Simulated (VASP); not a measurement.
Set up this calculation in VASP 6.6.1, as the native input.

```yaml
Task: single point
Functional: r2SCAN
Dispersion: rVV10
Potentials_or_basis: VASP PAW PBE potentials, release 64 (Si, C)
Cutoff: 660 eV
k_mesh: 10 × 10 × 10
Occupations: gaussian, width 0.02 eV
Spin: no spin polarisation
Dipole_correction: no
Further_INCAR_settings: ALGO = Normal; EDIFF = 1e-06; NBANDS = 11
```

The system is SiC.

```
Si C
1.0
     0.00000    2.17628    2.17628
     2.17628    0.00000    2.17628
     2.17628    2.17628    0.00000
Si C
1 1
Cartesian
  3.2644 3.2644 3.2644
  0.0000 0.0000 0.0000
```

The input as run:

POSCAR

```
SiC
1.0
    0.0000000000      2.1762756922      2.1762756922
    2.1762756922      0.0000000000      2.1762756922
    2.1762756922      2.1762756922      0.0000000000
Si C
1 1
Direct
    0.7500000000      0.7500000000      0.7500000000
    0.0000000000      0.0000000000      0.0000000000
```

INCAR.step1

```
PREC = Accurate
ENCUT = 660
ISMEAR = 0
SIGMA = 0.02
LREAL = False
LASPH = True
NELM = 120
NBANDS = 11
GGA = PE
ALGO = Normal
EDIFF = 1E-5
LWAVE = True
LCHARG = False
GGA_COMPAT = False
```

INCAR.step2

```
PREC = Accurate
ENCUT = 660
EDIFF = 1E-6
ISMEAR = 0
SIGMA = 0.02
LREAL = False
LASPH = True
NELM = 120
ALGO = Normal
ISIF = 2
LWAVE = False
LCHARG = False
METAGGA = R2SCAN
LMIXTAU = True
LUSE_VDW = True
IVDW_NL = 2
BPARAM = 11.95
CPARAM = 0.0093
NBANDS = 11
ISTART = 1
GGA_COMPAT = False
```

KPOINTS

```
regular mesh
0
Gamma
  10 10 10
```

Potentials or basis: VASP PAW PBE potentials, release 64 (Si, C).

Command:

```bash
$ cat potpaw_PBE.64/Si/POTCAR potpaw_PBE.64/C/POTCAR > POTCAR
$ cp INCAR.step1 INCAR
$ mpirun -np 1 vasp_std > vasp.out
$ cp INCAR.step2 INCAR
$ mpirun -np 1 vasp_std > vasp.out
```

It gave:

```yaml
Pressure: -0.4 GPa
Band_gap_on_the_k_mesh: 1.69 eV (least direct gap 5.04 eV)
```

Caveat: the PAW data sets were made with another functional, which shifts forces and pressure a little.

It took 120 s on 1 thread of Intel(R) Xeon(R) Processor (Emerald Rapids), on a shared host, peak memory 0.26 GiB.
